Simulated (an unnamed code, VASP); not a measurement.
One calculation of La, two programs

File INCAR:

```
SYSTEM = La
ALGO = Normal ; EDIFF = 1E-6
ENCUT = 520 ; GGA = CA
ISIF = 2 ; ISMEAR = -1
LASPH = .True. ; LCHARG = .False.
LREAL = .False. ; LWAVE = .False.
NBANDS = 12 ; NELM = 80
PREC = Accurate ; SIGMA = 0.08
```

KPOINTS

```
k-points
0
Gamma
  13 13 13
  0 0 0
```

File POSCAR:

```
La
1.0
    0.0000000000      2.6410547414      2.6410547414
    2.6410547414      0.0000000000      2.6410547414
    2.6410547414      2.6410547414      0.0000000000
La
1
Direct
    0.0000000000      0.0000000000      0.0000000000
```

Input for the unnamed code:

```yaml
crystal:
  lattice:
    - [0.0, 2.6410547414, 2.6410547414]
    - [2.6410547414, 0.0, 2.6410547414]
    - [2.6410547414, 2.6410547414, 0.0]
  atoms:
    - { symbol: La, position: [0.0, 0.0, 0.0] }
kpoints:
  mp_grid: { grid: [13, 13, 13] }
  band_path:
    path:
      - [0.0, 0.0, 0.0]
      - [0.5, 0.0, 0.5]
      - [0.625, 0.25, 0.625]
      - [0.375, 0.375, 0.75]
      - [0.0, 0.0, 0.0]
      - [0.5, 0.5, 0.5]
      - [0.5, 0.25, 0.75]
      - [0.5, 0.0, 0.5]
    npoints: 5
scf:
  occupations: { method: fermi_dirac, width: 0.08 }
hamiltonian:
  xc: lda
  pseudopotentials: { kind: all_electron, lapw: { basis_error: 0.0005 } }
output:
  forces: true
  stress: true
  eigenvalues: true
```

Alike in both runs: task single point; functional LDA; k mesh 13 × 13 × 13; occupations fermi-dirac, width 0.08 eV; no spin polarisation.

```csv
,VASP,unnamed code
version,VASP 6.6.1,unnamed code
potentials or method,"VASP PAW LDA potentials, release 64 (La), cutoff 520 eV","all-electron LAPW, scalar-relativistic"
```

```csv
,VASP,unnamed code,unnamed code less VASP
pressure (GPa),-3.5,-3.4,+0.09
```

LDA's correlation is that of Perdew and Zunger in VASP and of Perdew and Wang (1992) in the unnamed code. The unnamed code ran all-electron here, and VASP with PAW potentials.

Spin-orbit coupling is off throughout.

Run times:

- unnamed code: 8.7 s of wall time on 1 thread (processor not recorded), started by `dft run input.yaml --threads 1 --pin off --max-ram 2048MiB --backend cpu --events-out ev --progress --plain --runs-dir out`.

Each run was timed once on a host shared with other jobs, which can slow it. A run may also have computed things that aren't shown. The unnamed code was a development build.
